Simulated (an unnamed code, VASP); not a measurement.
HC12 in VASP and in the unnamed code

Contents of INCAR:

```
PREC = Accurate ; ENCUT = 520
EDIFF = 1E-6 ; ISMEAR = 0
SIGMA = 0.05 ; LREAL = F
LASPH = T ; NELM = 150
ALGO = Normal ; ISIF = 2
LWAVE = F ; LCHARG = F
ISPIN = 2 ; MAGMOM = 0 0 0 0 0 0 0 0 0 0 0 0 1
LORBIT = 11 ; LDIPOL = T
IDIPOL = 3 ; DIPOL = 0.5 0.5 0.302
GGA = PE ; IVDW = 12
NBANDS = 40 ; KPAR = 4
```

Contents of KPOINTS:

```
regular mesh
0
Gamma
  6 7 1
```

Contents of POSCAR:

```
HC12
1.0
    4.9311586502      0.0000000000      0.0000000000
    0.0000000000      4.0098697767      0.0000000000
    0.0000000000      0.0000000000     21.6014232414
C H
12 1
Direct
    0.2500000000      0.3776970832      0.1851729840
    0.7500000000      0.3776970832      0.1851729840
    0.0000000000      0.4720802753      0.2130426460
    0.5000000000      0.4720802753      0.2130426460
    0.0000000000      0.6609562027      0.2688143161
    0.5000000000      0.6609562027      0.2688143161
    0.2500000000      0.7503681903      0.2962457608
    0.7500000000      0.7503681903      0.2962457608
    0.2500000000      0.9412921293      0.3552728042
    0.7500000000      0.9412921293      0.3552728042
    0.0000000000      0.0234303656      0.3796705036
    0.5000000000      0.0234303656      0.3796705036
    0.1666666667      0.3567636989      0.5231795662
```

Input for the unnamed code:

```yaml
crystal:
  lattice:
    - [4.9311586502, 0.0, 0.0]
    - [0.0, 4.0098697767, 0.0]
    - [0.0, 0.0, 21.6014232414]
  atoms:
    - { symbol: C, position: [0.25, 0.3776970832, 0.185172984] }
    - { symbol: C, position: [0.75, 0.3776970832, 0.185172984] }
    - { symbol: C, position: [0.0, 0.4720802753, 0.213042646] }
    - { symbol: C, position: [0.5, 0.4720802753, 0.213042646] }
    - { symbol: C, position: [0.0, 0.6609562027, 0.2688143161] }
    - { symbol: C, position: [0.5, 0.6609562027, 0.2688143161] }
    - { symbol: C, position: [0.25, 0.7503681903, 0.2962457608] }
    - { symbol: C, position: [0.75, 0.7503681903, 0.2962457608] }
    - { symbol: C, position: [0.25, 0.9412921293, 0.3552728042] }
    - { symbol: C, position: [0.75, 0.9412921293, 0.3552728042] }
    - { symbol: C, position: [0.0, 0.0234303656, 0.3796705036] }
    - { symbol: C, position: [0.5, 0.0234303656, 0.3796705036] }
    - { symbol: H, position: [0.1666666667, 0.3567636989, 0.5231795662], spin: 1.0 }
basis:
  ecutwfc: 420
kpoints:
  mp_grid: { grid: [6, 7, 1] }
hamiltonian:
  xc: pbe
  pseudopotentials: { kind: paw, paw: { folder: soft_1 } }
  dispersion: d3bj
scf:
  occupations: { method: gaussian, width: 0.05 }
output:
  forces: true
  eigenvalues: true
  populations: true
magnetization:
  spin_polarized: true
efield:
  axis: 3
  dipole_correction: true
  ramp_width: 0.04
```

Alike in both runs: task single point; functional PBE; dispersion D3(BJ); k mesh 6 × 7 × 1; occupations gaussian, width 0.05 eV; collinear spin.

|  | VASP | unnamed code |
| --- | --- | --- |
| version | VASP 6.6.1 | unnamed code |
| potentials or method | VASP PAW PBE potentials, release 64 (C, H) | scalar-relativistic, plane waves, PAW |
| plane-wave cutoff (eV) | 520 | 420 |
| valence electrons in the cell | 49 | 49 |

|  | VASP | unnamed code | unnamed code less VASP |
| --- | --- | --- | --- |
| gap on the k mesh at the Fermi level (eV) | 0.03 | 0.61 | +0.584 |
| least direct gap on the mesh (eV) | 0.07 | 0.63 | +0.569 |
| rms of the force components (eV/Å) | 0.902 | 1.065 | +0.1624 |
| net moment per atom (μB) | 0.08 | 0.08 | -0.002 |
| size of the moment on the site where the two differ most (μB) | 0.38 | 0.91 | +0.531 |

Site moments also hang on the region over which each program counts them. Atom by atom the forces differ by 0.283 eV/Å (rms over components).

Run times:

|  | VASP | unnamed code |
| --- | --- | --- |
| wall time | not given | 66 s |
| run on | 4 cores (one MPI rank each) | 2 threads |
| processor | virtual AMD Turin | Arm Neoverse V2 |
| launch command | `mpirun -np 4 vasp_std > vasp.out` | `dft run input.yaml --threads 2 --pin off --max-ram 6144MiB --backend cpu --events-out ev --progress --plain --runs-dir out` |

Each time is that of a single run on a host shared with other jobs, which can slow it. A run may also have computed things that aren't shown. The unnamed code was a development build. These times show the scale of the cost.
